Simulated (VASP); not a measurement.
Write the native input for VASP 6.6.1 that does the following.

```
Task                   : relaxation of cell and atoms
Functional             : PBE
Potentials or basis    : VASP PAW PBE potentials, release 64 (La, Sc_sv, F)
Cutoff                 : 600 eV
k mesh                 : 4 × 4 × 4
Occupations            : gaussian, width 0.1 eV
Spin                   : no spin polarisation
Dipole correction      : no
Further INCAR settings : ALGO = Normal; EDIFF = 1e-06; IBRION = 2; EDIFFG = -0.04; NSW = 90; ISIF = 3
```

The structure of LaSc2F lies in POSCAR:

```
LaSc2F
1.0
    4.1800999700      0.0000000000      0.0000000000
    0.0000000000      4.1800999700      0.0000000000
    0.0000000000      0.0000000000      4.8149879300
La Sc F
1 2 1
Direct
    0.5000000000      0.5000000000      0.0000000000
    0.0000000000      0.0000000000      0.0000000000
    0.0000000000      0.0000000000      0.5000000000
    0.5000000000      0.5000000000      0.5000000000
```

The cell was generated, and may not be a known phase.

These files were run (other wordings do the same):

INCAR

```
SYSTEM = LaSc2F
  PREC = Accurate
  ENCUT = 600
  EDIFF = 1E-6
  ISMEAR = 0
  SIGMA = 0.1
  LREAL = .FALSE.
  LASPH = .TRUE.
  NELM = 80
  ALGO = Normal
  ISIF = 3
  LWAVE = .FALSE.
  LCHARG = .FALSE.
  GGA = PE
  IBRION = 2
  NSW = 90
  EDIFFG = -0.04
```

KPOINTS

```
Automatic mesh
0
G
  4 4 4
  0 0 0
```

Potentials or basis: VASP PAW PBE potentials, release 64 (La, Sc_sv, F).

Run with:

```console
$ cat potpaw_PBE.64/La/POTCAR potpaw_PBE.64/Sc_sv/POTCAR potpaw_PBE.64/F/POTCAR > POTCAR
$ mpirun -np 1 vasp_std > vasp.out
```

It gave:

```yaml
Relaxed_volume: 24.88 Å³/atom
Relaxed_cell: a = 4.296 Å, b = 4.296 Å, c = 5.394 Å, α = 90.00°, β = 90.00°, γ = 90.00°
Space_group_after_relaxing_to_0.1_Å: P4/mmm (No. 123)
Energy_gained_by_relaxing: 135.9 meV/atom
Ionic_steps: 5
Pressure_after_relaxing: -0.1 GPa
Band_gap_on_the_k_mesh: zero (bands 20 and 21 overlap by 0.63 eV)
```

Caveat: the k points lie up to 0.37 Å⁻¹ apart in the final cell, too coarse for converged energies and pressures of a metal; the volume moved by over 15 % at a fixed basis, so the end points are rough; spin-orbit coupling is left out, which moves the levels of the heavy elements.

Run time: 2.9 min on 1 thread of Intel(R) Xeon(R) Platinum 8488C (Sapphire Rapids) (shared host), peak memory 0.26 GiB.
